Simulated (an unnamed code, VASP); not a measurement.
**Two plane-wave programs on InGa3Se2**

```
In Ga Se
1.0
     6.36500    0.00000    0.00000
    -3.18250    5.51225    0.00000
     0.00000    0.00000    4.29909
In Ga Se
1 3 2
Direct
  0.00000 0.00000 0.92960
  0.50000 0.50000 0.44875
  0.50000 0.00000 0.44875
  0.00000 0.50000 0.44875
  0.66667 0.33333 0.95890
  0.33333 0.66667 0.95890
```

Change from the starting cell: species swapped into the ErCo3Ge2 type (P6mm, No. 183).

Alike in both runs: functional PBE; k mesh 3 × 3 × 4; occupations gaussian, width 0.1 eV; no spin polarisation.

The unnamed code relaxed the structure, and its values are those at the end. VASP's run is a single point on that final structure, the one shown.

```csv
,VASP,unnamed code
version,VASP 6.6.1,unnamed code
potentials or method,"VASP PAW PBE potentials, release 64 (In_d, Ga_d, Se)","scalar-relativistic, plane waves, PAW"
plane-wave cutoff (eV),520,420
valence electrons in the cell,64,84
```

```tsv
	VASP	unnamed code	unnamed code less VASP
gap on the k mesh at the Fermi level (eV)	none	none	-
pressure (GPa)	-0.1	-0.1	-0.04
rms of the force components (eV/Å)	0.017	0.016	-0.0015
```

A gap of «none» marks a metal or a gap that the smearing closes. With one functional, cell and mesh, what is left measures potentials, basis and numerics. VASP's potentials hold 64 valence electrons a cell and the unnamed code's 84, so a difference there can come from the potentials and not from the codes.

The k mesh is coarse, so the values compare programs but aren't converged.

How long it took:

- unnamed code: 31 s of wall time on 1 thread of an Intel Xeon Platinum 8488C (Sapphire Rapids), started by `dft run input.yaml --threads 1 --pin off --max-ram 2560MiB --backend cpu --events-out ev --progress --plain --runs-dir out`.

Each run was timed once on a shared host, so it is rough. The unnamed code's time covers its whole relaxation, of 5 steps. The unnamed code was a development build. These times show the scale of the cost.
